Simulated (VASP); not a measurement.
# SrTe in VASP: single point with PBE

Aim: the single point of SrTe with PBE.

Program: VASP 6.6.1. These are calculated values, not measurements. Logs are shortened: lines on timing, memory, paths and dates and some standing lists are left out, and cuts for length are marked.

**1. The cell of the first run**

The cell holds a slab with vacuum, 8 atoms: a = 4.751 Å, b = 4.751 Å, c = 32.213 Å, α = 90.00°, β = 90.00°, γ = 90.00°.

**2. Single point, PBE**

File INCAR:

```
ALGO = Normal ; DIPOL = 0.5 0.5 0.500
EDIFF = 1E-6 ; ENCUT = 400
GGA = PE ; GGA_COMPAT = F
IDIPOL = 3 ; ISIF = 2
ISMEAR = 0 ; LASPH = T
LCHARG = F ; LDIPOL = T
LREAL = F ; LWAVE = F
NBANDS = 42 ; NELM = 120
NELMDL = -8 ; PREC = Accurate
SIGMA = 0.03
```

File KPOINTS:

```
k-points
0
Gamma
  6 6 1
```

File POSCAR:

```
SrTe
1.0
    4.7512551777      0.0000000000      0.0000000000
    0.0000000000      4.7512551777      0.0000000000
    0.0000000000      0.0000000000     32.2129480027
Sr Te
4 4
Direct
    0.0000000000      0.0000000000      0.3470821829
    0.5000000000      0.5000000000      0.4464433042
    1.0000000000      1.0000000000      0.5535560838
    0.5000000000      0.5000000000      0.6529171667
    0.5000000000      0.5000000000      0.3414775946
    0.0000000000      1.0000000000      0.4489175953
    0.5000000000      0.5000000000      0.5510827243
    1.0000000000      1.0000000000      0.6585224054
```

Potentials or basis: VASP PAW PBE potentials, release 64 (Sr_sv, Te).

The run is started by

```sh
> cat potpaw_PBE.64/Sr_sv/POTCAR potpaw_PBE.64/Te/POTCAR > POTCAR
> mpirun -np 1 vasp_std > vasp.out
```

OUTCAR:

```text
EDIFF = 1E-6
   ENCUT = 400
   GGA = PE
   ISIF = 2
   ISMEAR = 0
   LASPH = T
   LREAL = F
   NELM = 120
   NELMDL = -8
   PREC = Accurate

 ion  position               nearest neighbor table
   1  0.000  0.000  0.347-   6 3.28   5 3.36   5 3.36   5 3.36   5 3.36   2 4.64   2 4.64   2 4.64
                             2 4.64
   2  0.500  0.500  0.446-   6 3.36   6 3.36   6 3.36   6 3.36   7 3.37   5 3.38   1 4.64   1 4.64
                             1 4.64   1 4.64   3 4.82   3 4.82   3 4.82   3 4.82
   3  0.000  0.000  0.554-   7 3.36   7 3.36   7 3.36   7 3.36   6 3.37   8 3.38   4 4.64   4 4.64
                             4 4.64   4 4.64   2 4.82   2 4.82   2 4.82   2 4.82
   4  0.500  0.500  0.653-   7 3.28   8 3.36   8 3.36   8 3.36   8 3.36   3 4.64   3 4.64   3 4.64
                             3 4.64
   5  0.500  0.500  0.341-   1 3.36   1 3.36   1 3.36   1 3.36   2 3.38
   6  0.000  0.000  0.449-   1 3.28   2 3.36   2 3.36   2 3.36   2 3.36   3 3.37
   7  0.500  0.500  0.551-   4 3.28   3 3.36   3 3.36   3 3.36   3 3.36   2 3.37
   8  0.000  0.000  0.659-   4 3.36   4 3.36   4 3.36   4 3.36   3 3.38

  LATTYP: Found a simple tetragonal cell.
 ALAT       =     4.7512551777
 C/A-ratio  =     6.7798816940

  Lattice vectors:

 A1 = (   4.7512551777,   0.0000000000,   0.0000000000)
 A2 = (   0.0000000000,   4.7512551777,   0.0000000000)
 A3 = (   0.0000000000,   0.0000000000,  32.2129480027)

Analysis of symmetry for initial positions (statically):
=====================================================================
 Subroutine PRICEL returns:
 Original cell was already a primitive cell.

 Routine SETGRP: Setting up the symmetry group for a
 simple tetragonal supercell.

 Subroutine GETGRP returns: Found 16 space group operations
 (whereof  8 operations were pure point group operations)
 out of a pool of 16 trial point group operations.

The static configuration has the point symmetry C_4v.
 The point group associated with its full space group is D_4h.

Analysis of symmetry for dynamics (positions and initial velocities):
=====================================================================
 Subroutine PRICEL returns:
 Original cell was already a primitive cell.

 Routine SETGRP: Setting up the symmetry group for a
 simple tetragonal supercell.

 Subroutine GETGRP returns: Found 16 space group operations
 (whereof  8 operations were pure point group operations)
 out of a pool of 16 trial point group operations.

The dynamic configuration has the point symmetry C_4v.
 The point group associated with its full space group is D_4h.

 Subroutine INISYM returns: Found 16 space group operations
[... 108 lines left out ...]
   EFERMI =   0.00;   METHOD = LEGACY
   ISMEAR =     0;   SIGMA  =   0.03  broadening in eV -4-tet -1-fermi 0-gaus
   EFERMI_NEDOS =   21; number of points for ismear=-14 and -15
   IALGO  =     38    algorithm
   IMIX   =      4    mixing-type and parameters
     AMIX     =   0.40;   BMIX     =  1.00
     AMIX_MAG =   1.60;   BMIX_MAG =  1.00
  volume/ion in A,a.u.               =      90.90       613.41
  Fermi-wavevector in a.u.,A,eV,Ry     =   0.728203  1.376104  7.214891  0.530280
  Thomas-Fermi vector in A             =   1.819618
   LORBIT       =      0    0 simple, 1 ext, 2 COOP (PROOUT), +10 PAW based schemes
   GGA     = PE    functional components
   LHFCALC =     F    Hartree Fock is set to
   AEXX    =    0.0000 exact exchange contribution
   IVDW    =     0    specifies the selected vdW correction
   LEPSILON=     F    determine dielectric tensor
   LRPA    =     F    only Hartree local field effects (RPA)
 non-spin polarized calculation
 Gauss-broadening in eV      SIGMA  =   0.03
  energy-cutoff  :      400.00
  volume of cell :      727.19
 maximum number of plane-waves:     13244
 NGX is ok and might be reduce to    32
   NGX = 15   NGY = 15   NGZ =105

 number of electron      64.0000003 magnetization

 dipolmoment           0.000000      0.000000      0.000310 electrons x Angstroem

 Free energy of the ion-electron system (eV)
  ---------------------------------------------------
  ext. energy  EPLUGINS =         0.00000000
  ---------------------------------------------------
  free energy    TOTEN  =       -32.29182227 eV

  energy without entropy =      -32.29182227  energy(sigma->0) =      -32.29182227

 E-fermi :  -1.3427     XC(G=0):  -3.9008

 val. band max:       -1.5471520424   @ k =   0.0000   0.0000   0.0000
 cond. band min:       0.3442246263   @ k =   0.0000   0.0000   0.0000
 fundamental gap:      1.8913766688
 Fermi energy:        -1.3427067067

 k-point     1 :       0.0000    0.0000    0.0000
  band No.  band energies     occupation
      1     -36.5081      2.00000
      2     -36.5065      2.00000
      3     -36.2322      2.00000
      4     -36.2301      2.00000
      5     -18.5902      2.00000
      6     -18.5885      2.00000
[... 439 lines left out ...]
     41       2.9883      0.00000
     42       2.9883      0.00000

------------------------ aborting loop because EDIFF is reached ----------------------------------------

 vacuum level on the upper side and lower side of the slab       (xc-potential included)        -0.117        -0.119

  FORCE on cell =-STRESS in cart. coord.  units (eV):
  Direction    XX          YY          ZZ          XY          YZ          ZX
  --------------------------------------------------------------------------------------
  -------------------------------------------------------------------------------------
  Total       -1.6738343     -1.6738343      0.0039293      0.0000000      0.0000000      0.0000000
  in kB       -3.6878722     -3.6878722      0.0086572      0.0000000      0.0000000      0.0000000
  external PRESSURE =      -2.4556957 kB  Pullay stress =       0.0000000 kB

 VOLUME and BASIS-vectors are now :
 -----------------------------------------------------------------------------
  energy-cutoff  :      400.00
  volume of cell :      727.19
      direct lattice vectors                 reciprocal lattice vectors
     4.751255178  0.000000000  0.000000000     0.210470699  0.000000000  0.000000000
     0.000000000  4.751255178  0.000000000     0.000000000  0.210470699  0.000000000
     0.000000000  0.000000000 32.212948003     0.000000000  0.000000000  0.031043418

 POSITION                                       TOTAL-FORCE (eV/Angst)
 -----------------------------------------------------------------------------------
      0.00000      0.00000     11.18054        -0.000000      0.000000     -0.002473
      2.37563      2.37563     14.38125         0.000000      0.000000     -0.007156
      0.00000      0.00000     17.83167        -0.000000      0.000000      0.007156
      2.37563      2.37563     21.03239         0.000000     -0.000000      0.002473
      2.37563      2.37563     11.00000        -0.000000     -0.000000     -0.001539
      0.00000      0.00000     14.46096        -0.000000      0.000000     -0.000957
      2.37563      2.37563     17.75200        -0.000000      0.000000      0.000957
      0.00000      0.00000     21.21295        -0.000000     -0.000000      0.001539
 -----------------------------------------------------------------------------------
    total drift:                                0.000000      0.000000      0.039312

  FREE ENERGIE OF THE ION-ELECTRON SYSTEM (eV)
  ---------------------------------------------------
  free  energy   TOTEN  =       -32.2918222745 eV

  energy  without entropy=      -32.2918222745  energy(sigma->0) =      -32.29182227

 vacuum level on the upper side and lower side of the slab         2.888         2.885
```

stdout:

```text
POSCAR found type information on POSCAR SrTe
 POSCAR found :  2 types and       8 ions
 scaLAPACK will be used
 LDA part: xc-table for (Slater+PW92), standard interpolation
 POSCAR, INCAR and KPOINTS ok, starting setup
 FFT: planning ... GRIDC
 FFT: planning ... GRID_SOFT
 FFT: planning ... GRID
 WAVECAR not read
 entering main loop
```

Run time: 14 min. Hardware: 1 thread of Intel Xeon 8259CL, shared host; peak memory 0.58 GiB.

Results:

```yaml
Free_energy: -32.2918 eV
Largest_force: 0.007 eV/Å
Band_gap_on_the_k_mesh: 1.89 eV
```

Forces on the atoms (eV/Å):
```
Sr   0.000  0.000 -0.002
Sr   0.000  0.000 -0.007
Sr   0.000  0.000  0.007
Sr   0.000  0.000  0.002
Te   0.000  0.000 -0.002
Te   0.000  0.000 -0.001
Te   0.000  0.000  0.001
Te   0.000  0.000  0.002
```

Caveat: spin-orbit coupling is left out, which moves the levels of the heavy elements.
